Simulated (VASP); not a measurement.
**Re: relaxation of cell and atoms with PBE**

Re:

```
Re
1.0
     2.79998    0.00000    0.00000
    -1.39999    2.42486    0.00000
     0.00000    0.00000    4.42545
Re
2
Direct
  0.33333 0.66667 0.25000
  0.66667 0.33333 0.75000
```

```json
{
  "Program": "VASP 6.6.1",
  "Task": "relaxation of cell and atoms",
  "Functional": "PBE",
  "Potentials or basis": "VASP PAW PBE potentials, release 64 (Re)",
  "Cutoff": "600 eV",
  "k mesh": "18 × 18 × 10",
  "Occupations": "gaussian, width 0.1 eV",
  "Spin": "no spin polarisation",
  "Dipole correction": "no",
  "Further INCAR settings": "ALGO = Normal; EDIFF = 1e-07; IBRION = 2; EDIFFG = -0.005; NSW = 100; ISIF = 3"
}
```

```json
{
 "Relaxed volume": "14.93 Å³/atom",
 "Relaxed cell": "a = 2.774 Å, b = 2.774 Å, c = 4.481 Å, α = 90.00°, β = 90.00°, γ = 120.00°",
 "Space group after relaxing (to 0.1 Å)": "P6_3/mmc (No. 194)",
 "Energy gained by relaxing": "6.8 meV/atom",
 "Ionic steps": "5",
 "Pressure after relaxing": "0.0 GPa",
 "Band gap on the k mesh": "zero (bands 7 and 8 overlap by 3.08 eV)"
}
```

The path:
```tsv
step	energy change (eV)	largest force (eV/Å)	pressure (GPa)	volume (Å³)
1	0.0000	0.0000	-1.98	30.05
2	0.0122	0.0000	8.50	29.23
3	-0.0118	0.0000	2.08	29.71
4	-0.0033	0.0000	-4.83	30.27
5	-0.0135	0.0000	-0.03	29.87
```

Final structure:
```
CELL_PARAMETERS angstrom
2.77423 0.00000 0.00000
-1.38711 2.40255 0.00000
0.00000 0.00000 4.48143
ATOMIC_POSITIONS crystal
Re 0.33333 0.66667 0.25000
Re 0.66667 0.33333 0.75000
```

Levels at points of the mesh, in eV from the Fermi level:
| k point | band 5 | band 6 | band 7 | band 8 | band 9 | band 10 |
| --- | --- | --- | --- | --- | --- | --- |
| (0.00, 0.00, 0.00) | -1.52 | -0.71 | -0.71 | 0.20 | 0.20 | 0.60 |
| (0.50, 0.00, 0.00) | -1.71 | -1.34 | -0.58 | 3.89 | 4.28 | 4.41 |
| (0.00, 0.00, 0.50) | -1.65 | -1.65 | -1.65 | -1.65 | 2.51 | 2.51 |
| (0.50, 0.00, 0.50) | 0.41 | 0.41 | 0.91 | 0.91 | 4.20 | 4.20 |

Wall time 100 s on 1 thread of Intel(R) Xeon(R) 6975P-C (Granite Rapids), on a shared host, peak memory 0.24 GiB.

Caveat: spin-orbit coupling is left out, which moves the levels of the heavy elements.
